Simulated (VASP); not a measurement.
Input of a VASP 6.6.1 run:

INCAR

```
ALGO = Normal
EDIFF = 1E-7
ENCUT = 520
GGA = PE
ISIF = 2
ISMEAR = -1
LASPH = T
LCHARG = T
LELF = T
LREAL = F
LVHAR = T
LWAVE = F
NBANDS = 21
NELM = 100
PREC = Accurate
SIGMA = 0.02
```

The input KPOINTS:

```
k-points
0
Gamma
  12 12 4
```

POSCAR

```
SiC2
1.0
    2.9414508540      0.0000000000      0.0000000000
   -1.4707254270      2.5473711636      0.0000000000
    0.0000000000      0.0000000000      7.2130328408
C Si
4 2
Direct
    0.0000000000      0.0000000000     -0.0204522894
    0.6666666667      0.3333333333      0.6921920682
    0.3333333333      0.6666666667      0.3354215909
    0.6666666667      0.3333333333      0.9057912592
    0.3333333333      0.6666666667      0.5952532211
    0.0000000000      0.0000000000      0.2417941500
```

Potentials or basis: VASP PAW PBE potentials, release 64 (C, Si).

Launch:

```sh
$ cat potpaw_PBE.64/C/POTCAR potpaw_PBE.64/Si/POTCAR > POTCAR
$ mpirun -np 1 vasp_std > vasp.out
```

Problem. What does it give for the largest force?

Solution. 0.034 eV/Å.

Problem. Estimate the pressure.

Solution. 0.0 GPa.

Problem. Estimate the band gap on the k mesh.

Solution. 1.30 eV (least direct gap 2.89 eV).

Forces on the atoms (eV/Å):
```
C    0.000  0.000  0.009
C    0.000  0.000 -0.034
C    0.000  0.000 -0.003
C    0.000  0.000  0.024
Si   0.000  0.000  0.000
Si   0.000  0.000  0.005
```

A k mesh can miss the band edges.

Timing: a run of the PBE single point behind this (6 atoms in its input) needed 51 s of wall time on one MPI rank of Intel Xeon Platinum 8488C (Sapphire Rapids). The host was shared, so the time is rough.
